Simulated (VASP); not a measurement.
Here is a VASP 6.6.1 calculation.

The input INCAR:

```
SYSTEM = HfGe
PREC     = Accurate       ! precision mode
ENCUT    = 410            ! plane-wave cutoff, eV
EDIFF    = 1E-8           ! SCF threshold, eV
ISMEAR   = -1             ! smearing method
SIGMA    = 0.05           ! smearing width, eV
LREAL    = .FALSE.        ! projectors in reciprocal space
LASPH    = .TRUE.         ! aspherical terms in the spheres
NELM     = 120            ! most SCF steps
ALGO     = Normal         ! electronic algorithm
ISIF     = 2              ! what is computed and relaxed
LWAVE    = .FALSE.        ! write WAVECAR
LCHARG   = .FALSE.        ! write CHGCAR
GGA      = PE             ! functional
LEFG     = .TRUE.       
NBANDS   = 19             ! bands
GGA_COMPAT= .FALSE.
```

Contents of KPOINTS:

```
regular mesh
0
G
  8 8 8
  0 0 0
```

File POSCAR:

```
HfGe
1.0
    3.5008378700      0.0000000000      0.0000000000
    0.0000000000      3.5008378700      0.0000000000
    0.0000000000      0.0000000000      3.5008378700
Hf Ge
1 1
Direct
    0.0000000000      0.0000000000      0.0000000000
    0.5000000000      0.5000000000      0.5000000000
```

Potentials or basis: VASP PAW PBE potentials, release 64 (Hf_pv, Ge_d).

Run with:

```bash
$ cat potpaw_PBE.64/Hf_pv/POTCAR potpaw_PBE.64/Ge_d/POTCAR > POTCAR
$ mpirun -np 1 vasp_std > vasp.out
```

Question: What does it give for the pressure?

Answer: -11.8 GPa.

Question: Estimate the band gap on the k mesh.

Answer: Zero (bands 12 and 13 overlap by 1.99 eV).

Caveat: the cell stands under tension; spin-orbit coupling is left out, which moves the levels of the heavy elements.

Cost: the VASP run behind this (2 atoms in its input) took 12 s (wall time) on one MPI rank of Intel Xeon 8481C. The host was shared with other jobs, which can slow a run.
